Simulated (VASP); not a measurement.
# Os (Fm-3m) in VASP: single point with r2SCAN

Aim: the single point of Os with r2SCAN.

Everything below comes from runs of VASP 6.6.1. Logs are shortened: lines on timing, memory, paths and dates and some standing lists are left out, and cuts for length are marked.

## 1. The cell of the first run

It takes space group Fm-3m (No. 225, cubic). Conventional cell: a = 3.890 Å, b = 3.890 Å, c = 3.890 Å, α = 90.00°, β = 90.00°, γ = 90.00°. Within 3.6 Å of Os (site symmetry m-3m) lie 12 Os at 2.75 Å.

This isn't the form of Os at room conditions, which is hcp.

## 2. Single point, r2SCAN

POSCAR

```
Os
1.0
    0.0000000000      1.9450000000      1.9450000000
    1.9450000000      0.0000000000      1.9450000000
    1.9450000000      1.9450000000      0.0000000000
Os
1
Direct
    0.0000000000      0.0000000000      0.0000000000
```

INCAR.step1

```
PREC = Accurate ; ENCUT = 660
ISMEAR = 0 ; SIGMA = 0.05
LREAL = False ; LASPH = True
NELM = 120 ; NBANDS = 10
GGA = PE ; ALGO = Normal
EDIFF = 1E-5 ; LWAVE = True
LCHARG = False ; GGA_COMPAT = False
```

INCAR.step2

```
PREC = Accurate ; ENCUT = 660
EDIFF = 1E-6 ; ISMEAR = 0
SIGMA = 0.05 ; LREAL = False
LASPH = True ; NELM = 120
ALGO = Normal ; ISIF = 2
LWAVE = False ; LCHARG = False
METAGGA = R2SCAN ; LMIXTAU = True
NBANDS = 10 ; ISTART = 1
GGA_COMPAT = False
```

KPOINTS

```
Automatic mesh
0
Gamma
  11 11 11
```

Potentials or basis: VASP PAW PBE potentials, release 64 (Os).

Command:

```sh
$ cat potpaw_PBE.64/Os/POTCAR > POTCAR
$ cp INCAR.step1 INCAR
$ mpirun -np 1 vasp_std > vasp.out
$ cp INCAR.step2 INCAR
$ mpirun -np 1 vasp_std > vasp.out
```

OUTCAR:

```text
PREC = Accurate
   ENCUT = 660
   EDIFF = 1E-6
   ISMEAR = 0
   LREAL = False
   LASPH = True
   NELM = 120
   ISIF = 2
   METAGGA = R2SCAN
   ISTART = 1

 ion  position               nearest neighbor table
   1  0.000  0.000  0.000-

  LATTYP: Found a face centered cubic cell.
 ALAT       =     3.8900000000

  Lattice vectors:

 A1 = (   0.0000000000,   1.9450000000,   1.9450000000)
 A2 = (   1.9450000000,   0.0000000000,   1.9450000000)
 A3 = (   1.9450000000,   1.9450000000,   0.0000000000)

Analysis of symmetry for initial positions (statically):
=====================================================================
 Subroutine PRICEL returns:
 Original cell was already a primitive cell.

 Routine SETGRP: Setting up the symmetry group for a
 face centered cubic supercell.

 Subroutine GETGRP returns: Found 48 space group operations
 (whereof 48 operations were pure point group operations)
 out of a pool of 48 trial point group operations.

The static configuration has the point symmetry O_h .

Analysis of symmetry for dynamics (positions and initial velocities):
=====================================================================
 Subroutine PRICEL returns:
 Original cell was already a primitive cell.

 Routine SETGRP: Setting up the symmetry group for a
 face centered cubic supercell.

 Subroutine GETGRP returns: Found 48 space group operations
 (whereof 48 operations were pure point group operations)
 out of a pool of 48 trial point group operations.

The dynamic configuration has the point symmetry O_h .

 Subroutine INISYM returns: Found 48 space group operations
 (whereof 48 operations are pure point group operations),
 and found     1 'primitive' translations

----------------------------------------------------------------------------------------

                                     Primitive cell

  volume of cell :      14.7160

  direct lattice vectors                    reciprocal lattice vectors
     0.000000000  1.945000000  1.945000000    -0.257069409  0.257069409  0.257069409
     1.945000000  0.000000000  1.945000000     0.257069409 -0.257069409  0.257069409
     1.945000000  1.945000000  0.000000000     0.257069409  0.257069409 -0.257069409

  length of vectors
     2.750645379  2.750645379  2.750645379     0.445257277  0.445257277  0.445257277

  position of ions in fractional coordinates (direct lattice)
     0.000000000  0.000000000  0.000000000

  ion indices of the primitive-cell ions
   primitive index   ion index
                 1           1

----------------------------------------------------------------------------------------

 KPOINTS: Automatic mesh

Automatic generation of k-mesh.
 Grid dimensions read from file:
 generate k-points for:   11   11   11

 Generating k-lattice:

  Cartesian coordinates                     Fractional coordinates (reciprocal lattice)
    -0.023369946  0.023369946  0.023369946     0.090909091  0.000000000  0.000000000
     0.023369946 -0.023369946  0.023369946     0.000000000  0.090909091  0.000000000
     0.023369946  0.023369946 -0.023369946     0.000000000  0.000000000  0.090909091

  Length of vectors
     0.040477934  0.040477934  0.040477934

  Shift w.r.t. Gamma in fractional coordinates (k-lattice)
     0.000000000  0.000000000  0.000000000

 Subroutine IBZKPT returns following result:
 ===========================================

 Found     56 irreducible k-points:

 Following reciprocal coordinates:
            Coordinates               Weight
  0.000000  0.000000  0.000000      1.000000
  0.090909  0.000000  0.000000      8.000000
  0.181818  0.000000  0.000000      8.000000
  0.272727  0.000000  0.000000      8.000000
  0.363636  0.000000  0.000000      8.000000
  0.454545  0.000000  0.000000      8.000000
[... 16 lines left out ...]
 -0.272727  0.181818  0.000000     24.000000
 -0.181818  0.181818  0.000000     12.000000
 [... further k-points ...]
   k-points           NKPTS =     56   k-points in BZ     NKDIM =     56   number of bands    NBANDS=     10
   number of dos      NEDOS =    301   number of ions     NIONS =      1
   total plane-waves  NPLWV =  13824
   dimension x,y,z NGX =    24 NGY =   24 NGZ =   24
   dimension x,y,z NGXF=    48 NGYF=   48 NGZF=   48
   ions per type =               1
   NGX,Y,Z   is equivalent  to a cutoff of  14.51, 14.51, 14.51 a.u.
   NGXF,Y,Z  is equivalent  to a cutoff of  29.01, 29.01, 29.01 a.u.
 SYSTEM =  unknown system
   PREC   = accura    normal or accurate (medium, high low for compatibility)
   ISTART =      1    job   : 0-new  1-cont  2-samecut
   ICHARG =      0    charge: 1-file 2-atom 10-const
   ISPIN  =      1    spin polarized calculation?
   LNONCOLLINEAR =      F non collinear calculations
   LSORBIT =      F    spin-orbit coupling
   LASPH  =      T    aspherical Exc in radial PAW
   ENCUT  =  660.0 eV  48.51 Ry    6.96 a.u.   5.76  5.76  5.76*2*pi/ulx,y,z
   NELM   =    120;   NELMIN=  2; NELMDL=  0     # of ELM steps
   EDIFF  = 0.1E-05   stopping-criterion for ELM
   LREAL  =      F    real-space projection
   EDIFFG = 0.1E-04   stopping-criterion for IOM
   NSW    =      0    number of steps for IOM
   IBRION =     -1    ionic relax: 0-MD 1-quasi-New 2-CG
   NFREE  =      0    steps in history (QN), initial steepest desc. (CG)
   ISIF   =      2    stress and relaxation
   ISYM   =      2    0-nonsym 1-usesym 2-fastsym
   POTIM  = 0.5000    time-step for ionic-motion
   TEBEG  =    0.0;   TEEND  =   0.0 temperature during run
   PSTRESS=    0.0 pullay stress
   NELECT =       8.0000    total number of electrons
   NUPDOWN=      -1.0000    fix difference up-down
   EMIN   =  10.00;   EMAX   =-10.00  energy-range for DOS
   EFERMI =   0.00;   METHOD = LEGACY
   ISMEAR =     0;   SIGMA  =   0.05  broadening in eV -4-tet -1-fermi 0-gaus
   EFERMI_NEDOS =   21; number of points for ismear=-14 and -15
   IALGO  =     38    algorithm
   IMIX   =      4    mixing-type and parameters
     AMIX     =   0.40;   BMIX     =  1.00
     AMIX_MAG =   1.60;   BMIX_MAG =  1.00
  volume/ion in A,a.u.               =      14.72        99.31
  Fermi-wavevector in a.u.,A,eV,Ry     =   1.336109  2.524880 24.288947  1.785187
  Thomas-Fermi vector in A             =   2.464761
   LORBIT       =      0    0 simple, 1 ext, 2 COOP (PROOUT), +10 PAW based schemes
   METAGGA = R2SCAN    functional components
   LHFCALC =     F    Hartree Fock is set to
   AEXX    =    0.0000 exact exchange contribution
   IVDW    =     0    specifies the selected vdW correction
   LEPSILON=     F    determine dielectric tensor
   LRPA    =     F    only Hartree local field effects (RPA)
 non-spin polarized calculation
 Gauss-broadening in eV      SIGMA  =   0.05
  energy-cutoff  :      660.00
  volume of cell :       14.72
 maximum number of plane-waves:       574
   NGX = 11   NGY = 11   NGZ = 11

 number of electron       8.0000000 magnetization

 Free energy of the ion-electron system (eV)
  ---------------------------------------------------
  ext. energy  EPLUGINS =         0.00000000
  ---------------------------------------------------
  free energy    TOTEN  =       -52.81765315 eV

  energy without entropy =      -52.81672852  energy(sigma->0) =      -52.81719083

 E-fermi :   8.2683     XC(G=0): -15.0569

 val. band max:        8.2442572212   @ k =   0.1818   0.0000   0.0000
 cond. band min:       8.3027338735   @ k =   0.0909   0.0000   0.0000
 fundamental gap:      0.0584766523
 Fermi energy:         8.2682514516

 k-point     1 :       0.0000    0.0000    0.0000
  band No.  band energies     occupation
      1      -2.4560      2.00000
      2       5.4919      2.00000
      3       5.4919      2.00000
      4       5.4919      2.00000
      5       8.4110      0.00005
      6       8.4110      0.00005
      7      23.3634      0.00000
      8      29.2118      0.00000
      9      29.2118      0.00000
     10      29.2118      0.00000

 k-point     2 :       0.0909    0.0000    0.0000
  band No.  band energies     occupation
      1      -2.0767      2.00000
      2       5.2734      2.00000
      3       5.6561      2.00000
      4       5.6561      2.00000
      5       8.3027      0.32941
      6       8.3027      0.32941
      7      24.0444      0.00000
      8      27.5447      0.00000
      9      29.8694      0.00000
     10      29.8694      0.00000

 k-point     3 :       0.1818    0.0000    0.0000
  band No.  band energies     occupation
      1      -1.0568      2.00000
      2       4.8612      2.00000
      3       5.9494      2.00000
      4       5.9494      2.00000
      5       8.2443      1.50265
      6       8.2443      1.50265
      7      24.8300      0.00000
      8      25.8376      0.00000
      9      31.6921      0.00000
     10      31.6921      0.00000

 k-point     4 :       0.2727    0.0000    0.0000
  band No.  band energies     occupation
      1       0.1323      2.00000
      2       4.9118      2.00000
      3       5.8990      2.00000
      4       5.8990      2.00000
      5       8.8018      0.00000
      6       8.8018      0.00000
      7      22.5390      0.00000
      8      26.1150      0.00000
      9      33.8569      0.00000
     10      33.8711      0.00000
[... 222 lines left out ...]
 k-point    22 :      -0.3636    0.1818    0.0000
  band No.  band energies     occupation
      1       2.0354      2.00000
      2       4.4660      2.00000
      3       5.6348      2.00000
      4       6.3886      2.00000
      5       9.5644      0.00000
      6      13.1271      0.00000
      7      18.4312      0.00000
      8      24.9226      0.00000
      9      26.6661      0.00000
     10      30.5061      0.00000

 k-point    23 :      -0.2727    0.1818    0.0000
  band No.  band energies     occupation
      1       1.8989      2.00000
      2       4.4487      2.00000
      3       4.9918      2.00000
      4       6.5996      2.00000
      5       8.2328      1.68399
      6      11.8879      0.00000
      7      21.4281      0.00000
      8      25.7924      0.00000
      9      27.1433      0.00000
     10      32.2261      0.00000

 k-point    24 :      -0.1818    0.1818    0.0000
  band No.  band energies     occupation
      1       0.8890      2.00000
      2       4.1545      2.00000
      3       5.5988      2.00000
      4       7.0410      2.00000
      5       7.0482      2.00000
      6      10.4095      0.00000
      7      23.6946      0.00000
      8      27.1861      0.00000
      9      29.0394      0.00000
     10      29.7511      0.00000

 [... further k-points ...]
[... 5 lines left out ...]
  --------------------------------------------------------------------------------------
  -------------------------------------------------------------------------------------
  Total       -1.4906869     -1.4906869     -1.4906869     -0.0000000     -0.0000000     -0.0000000
  in kB     -162.2961495   -162.2961495   -162.2961495     -0.0000000     -0.0000000     -0.0000000
  external PRESSURE =    -162.2961495 kB  Pullay stress =       0.0000000 kB

 VOLUME and BASIS-vectors are now :
 -----------------------------------------------------------------------------
  energy-cutoff  :      660.00
  volume of cell :       14.72
      direct lattice vectors                 reciprocal lattice vectors
     0.000000000  1.945000000  1.945000000    -0.257069409  0.257069409  0.257069409
     1.945000000  0.000000000  1.945000000     0.257069409 -0.257069409  0.257069409
     1.945000000  1.945000000  0.000000000     0.257069409  0.257069409 -0.257069409

 POSITION                                       TOTAL-FORCE (eV/Angst)
 -----------------------------------------------------------------------------------
      0.00000      0.00000      0.00000         0.000000      0.000000      0.000000
 -----------------------------------------------------------------------------------
    total drift:                                0.000000     -0.000000     -0.000000

  FREE ENERGIE OF THE ION-ELECTRON SYSTEM (eV)
  ---------------------------------------------------
  free  energy   TOTEN  =       -52.8176531507 eV

  energy  without entropy=      -52.8167285174  energy(sigma->0) =      -52.81719083
```

Run time: 37 s. Hardware: 1 thread of AMD EPYC 7R13 (Zen 3), shared host; peak memory 0.13 GiB.

What came out:

| Quantity | Value |
| --- | --- |
| Free energy | -52.8177 eV |
| Pressure | -16.2 GPa |
| Band gap on the k mesh | zero (bands 4 and 5 overlap by 3.77 eV) |

Caveat: the cell stands under tension; the PAW data sets were made with another functional, which shifts forces and pressure a little; spin-orbit coupling is left out, which moves the levels of the heavy elements.

The gap in the log of VASP goes by the Fermi energy; the results here count the filled bands.